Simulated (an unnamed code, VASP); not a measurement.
Two plane-wave programs on AgCl

Contents of INCAR:

```
SYSTEM = AgCl
  PREC = Accurate
  ENCUT = 520
  EDIFF = 1E-7
  ISMEAR = 0
  SIGMA = 0.05
  LREAL = .False.
  LASPH = .True.
  NELM = 80
  ALGO = Normal
  ISIF = 2
  LWAVE = .False.
  LCHARG = .True.
  GGA = PE
  LELF = .True.
  LVHAR = .True.
  NBANDS = 16
```

Contents of KPOINTS:

```
regular mesh
0
Gamma
  8 8 8
  0 0 0
```

Contents of POSCAR:

```
AgCl
1.0
    0.0000000000      2.8060228508      2.8060228508
    2.8060228508      0.0000000000      2.8060228508
    2.8060228508      2.8060228508      0.0000000000
Ag Cl
1 1
Direct
    0.4925160227      0.5074839773      0.5224519320
    0.0227724446     -0.0227724446     -0.0683173339
```

Input for the unnamed code:

```yaml
crystal:
  lattice:
    - [0.0, 2.8060228508, 2.8060228508]
    - [2.8060228508, 0.0, 2.8060228508]
    - [2.8060228508, 2.8060228508, 0.0]
  atoms:
    - { symbol: Ag, position: [0.4925160227, 0.5074839773, 0.522451932] }
    - { symbol: Cl, position: [0.0227724446, -0.0227724446, -0.0683173339] }
basis:
  ecutwfc: 420
kpoints:
  mp_grid: { grid: [8, 8, 8] }
hamiltonian:
  xc: pbe
scf:
  occupations: { method: gaussian, width: 0.05 }
output:
  forces: true
  stress: true
  eigenvalues: true
```

Change from the starting cell: mode 4 frozen in at -0.256 Å and mode 5 at -0.128 Å (largest displacements).

Alike in both runs: task single point; functional PBE; k mesh 8 × 8 × 8; occupations gaussian, width 0.05 eV; no spin polarisation.

```csv
,VASP,unnamed code
version,VASP 6.6.1,unnamed code
potentials or method,"VASP PAW PBE potentials, release 64 (Ag, Cl)","scalar-relativistic, plane waves, PAW"
plane-wave cutoff (eV),520,420
valence electrons in the cell,18,26
```

|  | VASP | unnamed code | unnamed code less VASP |
| --- | --- | --- | --- |
| gap on the k mesh at the Fermi level (eV) | 0.91 | 0.91 | +0.004 |
| least direct gap on the mesh (eV) | 2.00 | 2.00 | +0.003 |
| pressure (GPa) | 2.1 | 2.2 | +0.13 |
| traceless stress, the component that is largest in VASP (GPa) | 2.97 | 2.99 | +0.011 |
| rms of the force components (eV/Å) | 0.320 | 0.323 | +0.0026 |

Atom by atom the forces differ by 0.003 eV/Å (rms over components). VASP's potentials hold 18 valence electrons a cell and the unnamed code's 26, so a difference there can come from the potentials and not from the codes.

How long it took:

|  | unnamed code | VASP |
| --- | --- | --- |
| wall time | 9.2 s | not given |
| run on | 1 thread | 1 core |
| processor | Arm Neoverse V1 | Intel Xeon 6975P-C (Granite Rapids) |
| launch command | `dft run input.yaml --threads 1 --pin off --max-ram 2048MiB --backend cpu --events-out ev --progress --plain --runs-dir out` | `mpirun -np 1 vasp_std > vasp.out` |

Each time is that of a single run on a host shared with other jobs, which can slow it. A run may also have computed things that aren't shown. The unnamed code was a development build.
